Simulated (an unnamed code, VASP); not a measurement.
Te2Mo in VASP and in the unnamed code

POSCAR

```
Te2Mo
1.0
    3.5613611594      0.0000000000      0.0000000000
   -1.7806805797      3.0842292361      0.0000000000
    0.0000000000      0.0000000000     31.5341825584
Mo Te
1 2
Direct
    0.3333333333      0.6666666667      0.2854045759
    0.6666666667      0.3333333333      0.3421377291
    0.6666666667      0.3333333333      0.2286714228
```

INCAR.step1

```
PREC = Accurate ; ENCUT = 520
ISMEAR = 0 ; SIGMA = 0.01
LREAL = False ; LASPH = True
NELM = 60 ; LDIPOL = True
IDIPOL = 3 ; DIPOL = 0.5 0.5 0.285
NBANDS = 20 ; GGA = PE
ALGO = Normal ; EDIFF = 1E-4
LWAVE = True ; LCHARG = False
```

File INCAR.step2:

```
PREC = Accurate ; ENCUT = 520
EDIFF = 1E-6 ; ISMEAR = 0
SIGMA = 0.01 ; LREAL = False
LASPH = True ; NELM = 60
ALGO = Normal ; ISIF = 2
LWAVE = False ; LCHARG = False
LDIPOL = True ; IDIPOL = 3
DIPOL = 0.5 0.5 0.285 ; METAGGA = R2SCAN
LMIXTAU = True ; NBANDS = 20
ISTART = 1
```

KPOINTS

```
regular mesh
0
Gamma
  12 12 1
```

Input for the unnamed code:

```yaml
crystal:
  lattice:
    - [3.5613611594, 0.0, 0.0]
    - [-1.7806805797, 3.0842292361, 0.0]
    - [0.0, 0.0, 31.5341825584]
  atoms:
    - { symbol: Mo, position: [0.3333333333, 0.6666666667, 0.2854045759] }
    - { symbol: Te, position: [0.6666666667, 0.3333333333, 0.3421377291] }
    - { symbol: Te, position: [0.6666666667, 0.3333333333, 0.2286714228] }
  periodic: [true, true, false]
kpoints:
  mp_grid: { grid: [12, 12, 1] }
  band_path:
    path: [[0.0, 0.0, 0.0], [0.5, 0.0, 0.0], [0.3333333333, 0.3333333333, 0.0]]
    npoints: 1
hamiltonian:
  xc: r2scan
scf:
  occupations: { method: fixed }
  n_extra_bands: 4
output:
  forces: true
  stress: true
  eigenvalues: true
  write_density: true
  write_potential: true
  elf: true
  volumetric_format: npy
```

Alike in both runs: task single point; functional r2SCAN; k mesh 12 × 12 × 1; no spin polarisation.

|  | VASP | unnamed code |
| --- | --- | --- |
| version | VASP 6.6.1 | unnamed code |
| potentials or method | VASP PAW PBE potentials, release 64 (Mo_sv, Te) | plane waves, PAW |
| plane-wave cutoff (eV) | 520 | 500 |
| occupations | gaussian, width 0.01 eV | fixed |
| valence electrons in the cell | 26 | 46 |

|  | VASP | unnamed code | unnamed code less VASP |
| --- | --- | --- | --- |
| gap on the k mesh at the Fermi level (eV) | 1.12 | 1.12 | -0.001 |
| rms of the force components (eV/Å) | 0.012 | 0.000 | -0.0122 |

VASP's potentials were made for PBE, not for r2SCAN. Atom by atom the forces differ by 0.012 eV/Å (rms over components). VASP's potentials hold 26 valence electrons a cell and the unnamed code's 46, so a difference there can come from the potentials and not from the codes. The unnamed code's warnings: xc potential rough in thin density.

Neither program's run includes spin-orbit coupling.

Run times:

- unnamed code: 20 s of wall time on 2 threads of an AMD EPYC 7R13 (Zen 3), started by `dft run input.yaml --threads 2 --pin off --max-ram 29491MiB --backend cpu --events-out ev --progress --plain --runs-dir out`.

Each time is that of a single run on a host shared with other jobs, which can slow it. A time includes anything else that the run computed. The unnamed code was a development build. These times show the scale of the cost.
